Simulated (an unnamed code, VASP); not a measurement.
**YSi2 in VASP and in the unnamed code**

File INCAR:

```
PREC = Accurate
ENCUT = 520
EDIFF = 1E-6
ISMEAR = 1
SIGMA = 0.1
LREAL = F
LASPH = T
NELM = 100
ALGO = Normal
ISIF = 2
LWAVE = F
LCHARG = F
NBANDS = 16
```

The input KPOINTS:

```
Automatic mesh
0
Gamma
  6 6 5
```

Contents of POSCAR:

```
YSi2
1.0
    3.8500000000      0.0000000000      0.0000000000
   -1.9250000000      3.3342000000      0.0000000000
    0.0000000000      0.0000000000      4.1400000000
Y Si
1 2
Direct
    0.9952300000      0.9995800000      0.9999400000
    0.3346200000      0.6846300000      0.5119452657
    0.6585000000      0.3270400000      0.4952000000
```

Input for the unnamed code:

```yaml
crystal:
  lattice:
    - [3.85, 0.0, 0.0]
    - [-1.925, 3.3342, 0.0]
    - [0.0, 0.0, 4.14]
  atoms:
    - { symbol: "Y", position: [0.99523, 0.99958, 0.99994] }
    - { symbol: Si, position: [0.33462, 0.68463, 0.511945265700483] }
    - { symbol: Si, position: [0.6585, 0.32704, 0.4952] }
basis:
  ecutwfc: 540.0
  xc_grid: 2
kpoints:
  mp_grid:
    grid: [6, 6, 5]
hamiltonian:
  xc: lda
scf:
  convergence:
    dr2_threshold: 1.0e-09
  occupations:
    method: methfessel_paxton
    width: 0.1
output:
  forces: true
  stress: true
```

Alike in both runs: task single point; functional LDA; k mesh 6 × 6 × 5; occupations methfessel-paxton of order 1, width 0.1 eV; no spin polarisation.

```csv
,VASP,unnamed code
version,VASP 6.6.1,unnamed code
potentials or method,"VASP PAW LDA potentials, release 64 (Y_sv, Si), cutoff 520 eV","plane waves, PAW"
valence electrons in the cell,19,19
```

VASP gave:

```
pressure (GPa)                                                : 5.6
traceless stress, the component that is largest in VASP (GPa) : -9.67
rms of the force components (eV/Å)                            : 0.631
```

Task: What did the unnamed code give for the same quantities?

Result: Pressure (GPa): 5.5; traceless stress, the component that is largest in VASP (GPa): -9.67; rms of the force components (eV/Å): 0.630.

LDA's correlation is that of Perdew and Zunger in VASP and of Perdew and Wang (1992) in the unnamed code. Atom by atom the forces differ by 0.001 eV/Å (rms over components). The unnamed code's warnings: stress scf threshold loose.
